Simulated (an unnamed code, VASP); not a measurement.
BiPt: VASP beside the unnamed code

```xyz
2
Lattice="0.0000 2.8042 2.8042 2.8042 0.0000 2.8042 2.8042 2.8042 0.0000" Properties=species:S:1:pos:R:3 pbc="T T T"
Pt    0.0000    0.0000    0.0000
Bi    1.4021    1.4021    1.4021
```

Alike in both runs: task single point; functional PBE; k mesh 10 × 10 × 10; occupations gaussian, width 0.05 eV; no spin polarisation.

```csv
,VASP,unnamed code
version,VASP 6.6.1,unnamed code
potentials or method,"VASP PAW PBE potentials, release 64 (Pt, Bi_d)","scalar-relativistic, plane waves, PAW"
plane-wave cutoff (eV),500,420
valence electrons in the cell,25,33
```

```csv
,VASP,unnamed code,unnamed code less VASP
gap on the k mesh at the Fermi level (eV),none,none,-
pressure (GPa),49.8,49.5,-0.25
```

A gap of «none» marks a metal or a gap that the smearing closes. Both programs put the cell under a high pressure, so it lies far from rest at this level. VASP's potentials hold 25 valence electrons a cell and the unnamed code's 33, so a difference there can come from the potentials and not from the codes.

Spin-orbit coupling is off throughout.

Time and hardware:

|  | VASP | unnamed code |
| --- | --- | --- |
| wall time | not given | 1.6 s |
| run on | 1 core | 2 threads |
| processor | Intel Xeon 8481C | Arm Neoverse V2 |
| launch command | `mpirun -np 1 vasp_std > vasp.out` | `dft run input.yaml --threads 2 --pin off --max-ram 2662MiB --backend cpu --events-out ev --progress --plain --runs-dir out` |

Each time is that of a single run on a shared host, so it is rough. A run may also have computed things that aren't shown. The unnamed code was a development build. These times show the scale of the cost.
